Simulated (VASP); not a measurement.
# Ba8Zr8HO23 (a cell with a defect) in VASP: a series of runs, part 2 of 2

VASP 6.6.1.

## (3) Single point, PBEsol, collinear spin

Contents of INCAR:

```
PREC = Accurate ; ENCUT = 520
EDIFF = 1E-6 ; ISMEAR = -1
SIGMA = 0.05 ; LREAL = Auto
LASPH = T ; NELM = 200
ALGO = Normal ; ISIF = 2
LWAVE = F ; LCHARG = T
ISPIN = 2 ; MAGMOM = 0 0 0 0 0 0 0 0 0.333 0.333 0 0 0 0 0 0 0 0 0 0 0 0 0 0 0 0 0 0 0 0 0 0 0 0 0 0 0 0 0 0.333
LORBIT = 11 ; LMAXMIX = 4
GGA = PS ; LELF = T
LVHAR = T ; ISYM = -1
NBANDS = 188 ; GGA_COMPAT = F
```

Contents of KPOINTS:

```
explicit points
1
Reciprocal
  0.25000000   0.25000000   0.25000000 1
```

Contents of POSCAR:

```
Ba8Zr8HO23
1.0
    8.3619610000      0.0000000000      0.0000000000
    0.0000000000      8.3619610000      0.0000000000
    0.0000000000      0.0000000000      8.3619610000
Ba Zr O H
8 8 23 1
Direct
    0.9990370000      0.9984600000      0.9984380000
    0.9981430000      0.9976940000      0.4997350000
    0.9967120000      0.5037450000      0.9997640000
    0.9973110000      0.5030100000      0.4998490000
    0.5036810000      0.9963180000      0.9998760000
    0.5030850000      0.9969700000      0.4997650000
    0.5015710000      0.5017250000      0.0012430000
    0.5022890000      0.5020810000      0.4998260000
    0.2501890000      0.2500210000      0.2429610000
    0.2504140000      0.2503260000      0.7566130000
    0.2497370000      0.7507520000      0.2509000000
    0.2508000000      0.7494510000      0.7487540000
    0.7508930000      0.2495590000      0.2509350000
    0.7495820000      0.2505100000      0.7487760000
    0.7497730000      0.7495590000      0.2496000000
    0.7507480000      0.7504690000      0.7499890000
    0.2509330000      0.2510460000      0.9997840000
    0.2502870000      0.7495780000      0.9997230000
    0.2498610000      0.7511900000      0.4997330000
    0.7492100000      0.2504050000      0.9998340000
    0.7510530000      0.2500870000      0.4997980000
    0.7499290000      0.7500020000      0.9997200000
    0.7502100000      0.7503840000      0.4998510000
    0.0015500000      0.2522030000      0.2561490000
    0.0019470000      0.2515990000      0.7426640000
    0.9997540000      0.7498550000      0.2483210000
    0.0000170000      0.7498910000      0.7516740000
    0.4984640000      0.2490860000      0.2588120000
    0.4989170000      0.2474600000      0.7416390000
    0.5003590000      0.7498430000      0.2481200000
    0.5006880000      0.7508960000      0.7508150000
    0.2516360000      0.0014130000      0.2557120000
    0.2501110000      0.0018280000      0.7429670000
    0.2498910000      0.4985590000      0.2579430000
    0.2494270000      0.4989430000      0.7422600000
    0.7506970000      0.9997040000      0.2485020000
    0.7517230000      0.9999570000      0.7517550000
    0.7493290000      0.5002150000      0.2481890000
    0.7492560000      0.5005640000      0.7509270000
    0.2496870000      0.2490680000      0.4997710000
```

Potentials or basis: VASP PAW PBE potentials, release 64 (Ba_sv, Zr_sv, O, H).

Command:

```
$ cat potpaw_PBE.64/Ba_sv/POTCAR potpaw_PBE.64/Zr_sv/POTCAR potpaw_PBE.64/O/POTCAR potpaw_PBE.64/H/POTCAR > POTCAR
$ mpirun -np 1 vasp_std > vasp.out
```

It took 15 min on 1 thread of Intel Xeon Platinum 8259CL at 2.50GHz (Skylake/Cascade Lake), shared host; peak memory 0.87 GiB.

It converged, with:

- Free energy: -341.4922 eV
- Pressure: 1.3 GPa
- Largest force: 0.109 eV/Å
- Band gap on the k mesh: 3.87 eV
- Net moment: 0.41 μB per cell
- Site moments: Ba +0.00, +0.01 (each value once); Zr +0.07, +0.03, +0.01 (each value once); O -0.01, -0.00, +0.00 (each value once); H -0.00 μB
- Valence electrons inside the program's atomic spheres: Ba 7.89, 7.90 (each value once); Zr 9.81, 9.76, 9.78 (each value once); O 5.04, 5.02, 5.03 (each value once); H 0.55

Forces on the atoms (eV/Å):
```
Ba  -0.058 -0.050  0.003
Ba  -0.032 -0.020  0.010
Ba   0.002 -0.010  0.003
Ba  -0.009  0.004 -0.003
Ba  -0.002  0.009 -0.005
Ba   0.009  0.000  0.004
Ba   0.059  0.052 -0.008
Ba   0.034  0.030 -0.004
Zr  -0.020 -0.015 -0.026
Zr   0.022  0.009  0.022
Zr   0.012 -0.029 -0.012
Zr  -0.015  0.042  0.000
Zr  -0.035  0.013  0.001
Zr   0.026 -0.015 -0.009
Zr   0.011  0.019 -0.042
Zr  -0.023 -0.001  0.039
O    0.006 -0.002  0.001
O   -0.001 -0.002  0.006
O    0.004 -0.005  0.005
O    0.002 -0.004  0.000
O    0.007  0.001  0.005
O    0.002  0.000  0.017
O    0.007 -0.006 -0.016
O    0.093 -0.046  0.021
O    0.053 -0.034  0.003
O    0.028  0.005  0.008
O    0.053 -0.002 -0.012
O   -0.049  0.039 -0.012
O   -0.095  0.047 -0.010
O   -0.039 -0.004  0.009
O   -0.040 -0.004 -0.004
O   -0.044  0.089  0.022
O   -0.036  0.051  0.001
O    0.032 -0.058  0.005
O    0.039 -0.099 -0.023
O    0.003  0.023  0.004
O    0.003  0.043 -0.011
O   -0.003 -0.033  0.010
O   -0.002 -0.041 -0.007
H   -0.006  0.006  0.001
```

Stress tensor (GPa, compression positive):
```
 1.24 -0.61 -0.31
-0.61  1.29 -0.33
-0.31 -0.33  1.30
```

Levels at points of the mesh, in eV from the valence-band top:
Spin up:
```
           k point  band 153  band 154  band 155  band 156  band 157  band 158  band 159  band 160  band 161  band 162
(0.25, 0.25, 0.25)     -0.17     -0.12     -0.10     -0.04      0.00      3.87      3.93      4.06      4.22      4.24
```
Spin down:
| k point | band 155 | band 156 | band 157 | band 158 | band 159 | band 160 |
| --- | --- | --- | --- | --- | --- | --- |
| (0.25, 0.25, 0.25) | -0.10 | -0.04 | 0.00 | 3.94 | 3.97 | 4.08 |

Caveat: the PAW data sets were made with another functional, which shifts forces and pressure a little; spin-orbit coupling is left out, which moves the levels of the heavy elements.
